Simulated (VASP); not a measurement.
# NaAu (P1) in VASP: relaxation of cell and atoms with PBE

Aim: the relaxation of cell and atoms of NaAu with PBE.

Program: VASP 6.6.1. These are calculated values, not measurements. Logs are shortened: lines on timing, memory, paths and dates and some standing lists are left out, and cuts for length are marked.

## (1) The cell of the first run

The typed cell holds 4 atoms: a = 4.257 Å, b = 4.202 Å, c = 7.357 Å, α = 106.60°, β = 90.41°, γ = 119.73°.

## (2) Relaxation of cell and atoms, PBE

Input file INCAR:

```
PREC = Accurate ; ENCUT = 500
EDIFF = 1E-7 ; ISMEAR = 0
SIGMA = 0.1 ; LREAL = F
LASPH = T ; NELM = 120
ALGO = Normal ; ISIF = 3
LWAVE = F ; LCHARG = F
GGA = PE ; IBRION = 2
NSW = 80 ; EDIFFG = -0.025
GGA_COMPAT = F ; NELMIN = 4
```

Input file KPOINTS:

```
Automatic mesh
0
Gamma
  4 4 2
```

Input file POSCAR:

```
NaAu
1.0
   -2.1149299835      3.6939055181     -0.0219086137
    2.1035085111     -1.2172104735     -3.4277236985
   -6.3580621733     -3.7015682396     -0.0114382295
Na Au
2 2
Direct
    0.2272660528      0.4754799776      0.7454345785
    0.7466248757      0.4910449565      0.2532104975
    0.4903561833     -0.0036722034      0.4931154978
    0.0357528883      0.0371472694      0.0082394262
```

Potentials or basis: VASP PAW PBE potentials, release 64 (Na_pv, Au).

Run with:

```console
$ cat potpaw_PBE.64/Na_pv/POTCAR potpaw_PBE.64/Au/POTCAR > POTCAR
$ mpirun -np 1 vasp_std > vasp.out
```

OUTCAR:

```text
PREC = Accurate
   ENCUT = 500
   EDIFF = 1E-7
   ISMEAR = 0
   LREAL = F
   LASPH = T
   NELM = 120
   ISIF = 3
   GGA = PE
   IBRION = 2
   NSW = 80
   EDIFFG = -0.025
   NELMIN = 4

 ion  position               nearest neighbor table
   1  0.227  0.475  0.745-   4 2.89   3 2.98   3 2.98   4 3.05   3 3.07
   2  0.747  0.491  0.253-   4 2.88   3 2.92   3 2.96   4 2.97   3 3.00   4 3.10
   3  0.490  0.996  0.493-   2 2.92   2 2.96   1 2.98   1 2.98   2 3.00   1 3.07
   4  0.036  0.037  0.008-   2 2.88   1 2.89   2 2.97   1 3.05   2 3.10

  LATTYP: Found a triclinic cell.
 ALAT       =     4.2565651409
 B/A-ratio  =     0.9871483817
 C/A-ratio  =     1.7271781732
 COS(alpha) =     0.0014159606
 COS(beta)  =     0.2883103753
 COS(gamma) =     0.4959290295

  Lattice vectors:

 A1 = (   2.1149299835,  -3.6939055181,   0.0219086137)
 A2 = (   2.1035085111,  -1.2172104735,  -3.4277236985)
 A3 = (   6.3694836457,   1.2248731950,   3.4610705417)

Analysis of symmetry for initial positions (statically):
=====================================================================
 Subroutine PRICEL returns:
 Original cell was already a primitive cell.

 Routine SETGRP: Setting up the symmetry group for a
 triclinic supercell.

 Subroutine GETGRP returns: Found  1 space group operations
 (whereof  1 operations were pure point group operations)
 out of a pool of  2 trial point group operations.

The static configuration has the point symmetry C_1 .

Analysis of symmetry for dynamics (positions and initial velocities):
=====================================================================
 Subroutine PRICEL returns:
 Original cell was already a primitive cell.

 Routine SETGRP: Setting up the symmetry group for a
 triclinic supercell.

 Subroutine GETGRP returns: Found  1 space group operations
 (whereof  1 operations were pure point group operations)
 out of a pool of  2 trial point group operations.

The dynamic configuration has the point symmetry C_1 .

 Subroutine INISYM returns: Found  1 space group operations
 (whereof  1 operations are pure point group operations),
 and found     1 'primitive' translations

----------------------------------------------------------------------------------------

                                     Primitive cell

  volume of cell :     107.7375

  direct lattice vectors                    reciprocal lattice vectors
    -2.114929984  3.693905518 -0.021908614    -0.117638060  0.202508327 -0.144103773
     2.103508511 -1.217210474 -3.427723698     0.001144894 -0.001068386 -0.290656816
    -6.358062173 -3.701568240 -0.011438229    -0.117771017 -0.067715332 -0.048226911

  length of vectors
     4.256565141  4.201861391  7.357084536     0.274980423  0.290661034  0.144156906

  position of ions in fractional coordinates (direct lattice)
     0.227266053  0.475479978  0.745434579
     0.746624876  0.491044956  0.253210497
     0.490356183  0.996327797  0.493115498
     0.035752888  0.037147269  0.008239426

  ion indices of the primitive-cell ions
   primitive index   ion index
                 1           1
                 2           2
                 3           3
                 4           4

----------------------------------------------------------------------------------------

 KPOINTS: Automatic mesh

Automatic generation of k-mesh.
 Grid dimensions read from file:
 generate k-points for:    4    4    2

 Generating k-lattice:

  Cartesian coordinates                     Fractional coordinates (reciprocal lattice)
    -0.029409515  0.050627082 -0.036025943     0.250000000 -0.000000000  0.000000000
     0.000286223 -0.000267097 -0.072664204     0.000000000  0.250000000  0.000000000
    -0.058885508 -0.033857666 -0.024113455     0.000000000  0.000000000  0.500000000

  Length of vectors
     0.068745106  0.072665259  0.072078453

  Shift w.r.t. Gamma in fractional coordinates (k-lattice)
     0.000000000  0.000000000  0.000000000

 Subroutine IBZKPT returns following result:
 ===========================================

 Found     20 irreducible k-points:

 Following reciprocal coordinates:
            Coordinates               Weight
  0.000000  0.000000  0.000000      1.000000
  0.250000 -0.000000 -0.000000      2.000000
  0.500000 -0.000000 -0.000000      1.000000
 -0.000000  0.250000  0.000000      2.000000
  0.250000  0.250000 -0.000000      2.000000
  0.500000  0.250000 -0.000000      2.000000
[... 12 lines left out ...]
  0.250000  0.500000  0.500000      2.000000
  0.500000  0.500000  0.500000      1.000000
   k-points           NKPTS =     20   k-points in BZ     NKDIM =     20   number of bands    NBANDS=     22
   number of dos      NEDOS =    301   number of ions     NIONS =      4
   total plane-waves  NPLWV =  55296
   dimension x,y,z NGX =    32 NGY =   32 NGZ =   54
   dimension x,y,z NGXF=    64 NGYF=   64 NGZF=  108
   ions per type =               2   2
   NGX,Y,Z   is equivalent  to a cutoff of  12.50, 12.66, 12.20 a.u.
   NGXF,Y,Z  is equivalent  to a cutoff of  25.00, 25.32, 24.40 a.u.
 SYSTEM =  unknown system
   PREC   = accura    normal or accurate (medium, high low for compatibility)
   ISTART =      0    job   : 0-new  1-cont  2-samecut
   ICHARG =      2    charge: 1-file 2-atom 10-const
   ISPIN  =      1    spin polarized calculation?
   LNONCOLLINEAR =      F non collinear calculations
   LSORBIT =      F    spin-orbit coupling
   LASPH  =      T    aspherical Exc in radial PAW
   ENCUT  =  500.0 eV  36.75 Ry    6.06 a.u.   7.76  7.66 13.41*2*pi/ulx,y,z
   NELM   =    120;   NELMIN=  4; NELMDL= -5     # of ELM steps
   EDIFF  = 0.1E-06   stopping-criterion for ELM
   LREAL  =      F    real-space projection
   EDIFFG = -.3E-01   stopping-criterion for IOM
   NSW    =     80    number of steps for IOM
   IBRION =      2    ionic relax: 0-MD 1-quasi-New 2-CG
   NFREE  =      1    steps in history (QN), initial steepest desc. (CG)
   ISIF   =      3    stress and relaxation
   ISYM   =      2    0-nonsym 1-usesym 2-fastsym
   POTIM  = 0.5000    time-step for ionic-motion
   TEBEG  =    0.0;   TEEND  =   0.0 temperature during run
   PSTRESS=    0.0 pullay stress
   NELECT =      36.0000    total number of electrons
   NUPDOWN=      -1.0000    fix difference up-down
   EMIN   =  10.00;   EMAX   =-10.00  energy-range for DOS
   EFERMI =   0.00;   METHOD = LEGACY
   ISMEAR =     0;   SIGMA  =   0.10  broadening in eV -4-tet -1-fermi 0-gaus
   EFERMI_NEDOS =   21; number of points for ismear=-14 and -15
   IALGO  =     38    algorithm
   IMIX   =      4    mixing-type and parameters
     AMIX     =   0.40;   BMIX     =  1.00
     AMIX_MAG =   1.60;   BMIX_MAG =  1.00
  volume/ion in A,a.u.               =      26.93       181.76
  Fermi-wavevector in a.u.,A,eV,Ry     =   1.136022  2.146770 17.558941  1.290546
  Thomas-Fermi vector in A             =   2.272727
   LORBIT       =      0    0 simple, 1 ext, 2 COOP (PROOUT), +10 PAW based schemes
   GGA     = PE    functional components
   LHFCALC =     F    Hartree Fock is set to
   AEXX    =    0.0000 exact exchange contribution
   IVDW    =     0    specifies the selected vdW correction
   LEPSILON=     F    determine dielectric tensor
   LRPA    =     F    only Hartree local field effects (RPA)
 conjugate gradient relaxation of ions
 non-spin polarized calculation
 Gauss-broadening in eV      SIGMA  =   0.10
  energy-cutoff  :      500.00
  volume of cell :      107.74
 maximum number of plane-waves:      2745
   NGX = 15   NGY = 15   NGZ = 27

--------------------------------------- Ionic step        1  -------------------------------------------

 number of electron      35.9999989 magnetization

 Free energy of the ion-electron system (eV)
  ---------------------------------------------------
  ext. energy  EPLUGINS =         0.00000000
  ---------------------------------------------------
  free energy    TOTEN  =        -9.55710039 eV

  energy without entropy =       -9.55710039  energy(sigma->0) =       -9.55710039

------------------------ aborting loop because EDIFF is reached ----------------------------------------

  FORCE on cell =-STRESS in cart. coord.  units (eV):
  Direction    XX          YY          ZZ          XY          YZ          ZX
  --------------------------------------------------------------------------------------
  -------------------------------------------------------------------------------------
  Total        0.6414811      0.4662587      0.4102217      0.0017213     -0.0891146     -0.0690164
  in kB        9.5395431      6.9337892      6.1004562      0.0255973     -1.3252339     -1.0263518
  external PRESSURE =       7.5245962 kB  Pullay stress =       0.0000000 kB
[... 95 lines left out ...]
  FREE ENERGIE OF THE ION-ELECTRON SYSTEM (eV)
  ---------------------------------------------------
  free  energy   TOTEN  =        -9.5809975188 eV

  energy  without entropy=       -9.5809975188  energy(sigma->0) =       -9.58099752

[... ionic steps 4 to 10 ...]

--------------------------------------- Ionic step       11  -------------------------------------------

 number of electron      36.0000020 magnetization

------------------------ aborting loop because EDIFF is reached ----------------------------------------

  FORCE on cell =-STRESS in cart. coord.  units (eV):
  Direction    XX          YY          ZZ          XY          YZ          ZX
  --------------------------------------------------------------------------------------
  -------------------------------------------------------------------------------------
  Total       -0.0439322     -0.0881504     -0.0589328     -0.0006030     -0.0299996      0.0005970
  in kB       -0.6306320     -1.2653682     -0.8459595     -0.0086562     -0.4306334      0.0085702
  external PRESSURE =      -0.9139865 kB  Pullay stress =       0.0000000 kB
[... 61 lines left out ...]
  energy  without entropy=       -9.5987190397  energy(sigma->0) =       -9.59871904

--------------------------------------- Ionic step       13  -------------------------------------------

 number of electron      36.0000028 magnetization

 Free energy of the ion-electron system (eV)
  ---------------------------------------------------
  ext. energy  EPLUGINS =         0.00000000
  ---------------------------------------------------
  free energy    TOTEN  =        -9.59905319 eV

  energy without entropy =       -9.59905319  energy(sigma->0) =       -9.59905319

 E-fermi :   1.3263     XC(G=0):  -8.3751

 val. band max:        0.8568379755   @ k =   0.5000  -0.0000   0.5000
 cond. band min:       1.9212908401   @ k =   0.5000   0.5000   0.5000
 fundamental gap:      1.0644528646
 Fermi energy:         1.3263023629

 k-point     1 :       0.0000    0.0000    0.0000
  band No.  band energies     occupation
      1     -21.8495      2.00000
      2     -21.8439      2.00000
      3     -21.8414      2.00000
      4     -21.8379      2.00000
      5     -21.8358      2.00000
      6     -21.8345      2.00000
[... 520 lines left out ...]
  FREE ENERGIE OF THE ION-ELECTRON SYSTEM (eV)
  ---------------------------------------------------
  free  energy   TOTEN  =        -9.5990531864 eV

  energy  without entropy=       -9.5990531864  energy(sigma->0) =       -9.59905319

 reached required accuracy - stopping structural energy minimisation
```

It took 3.7 min on 1 thread of Intel Xeon 8481C, shared host; peak memory 0.25 GiB.

Results:

```yaml
Free_energy: -9.5991 eV
Relaxed_volume: 27.70 Å³/atom
Relaxed_cell: a = 4.324 Å, b = 4.258 Å, c = 7.454 Å, α = 107.42°, β = 89.99°, γ = 120.58°
Space_group_after_relaxing_to_0.1_Å: R-3m (No. 166)
Energy_gained_by_relaxing: 10.5 meV/atom
Ionic_steps: 13
Pressure_after_relaxing: 0.0 GPa
Largest_force_after_relaxing: 0.023 eV/Å
Band_gap_on_the_k_mesh: 1.06 eV
```

Forces in eV/Å, atoms in the order of the input:
```
Na   0.012 -0.002  0.020
Na  -0.011 -0.010  0.007
Au   0.003  0.010 -0.015
Au  -0.004  0.002 -0.012
```

Step by step:
```csv
step,energy change (eV),largest force (eV/Å),pressure (GPa),volume (Å³)
1,0.0000,0.2634,0.75,107.74
2,-0.0141,0.2171,0.35,109.72
3,-0.0239,0.1487,-0.27,113.34
4,-0.0285,0.1321,-0.21,112.79
5,-0.0372,0.0784,-0.01,111.17
6,-0.0279,0.1262,0.58,107.95
7,-0.0385,0.0559,0.12,110.38
8,-0.0385,0.0583,0.14,110.27
9,-0.0401,0.0530,0.03,110.94
10,-0.0406,0.0480,-0.11,111.82
11,-0.0406,0.0492,-0.09,111.61
12,-0.0416,0.0340,-0.03,111.22
13,-0.0420,0.0232,0.03,110.80
```

Final structure:
```
Na Au
1.0
    -2.16250    3.74474    0.00285
     2.17187   -1.24481   -3.44496
    -6.45548   -3.72586    0.03466
Na Au
2 2
Direct
  0.25180 0.50218 0.75079
  0.75056 0.50079 0.24941
  0.49809 0.99791 0.50029
  0.99954 0.99912 0.99951
```

Caveat: the k points lie up to 0.45 Å⁻¹ apart in the final cell; spin-orbit coupling is left out, which moves the levels of the heavy elements.
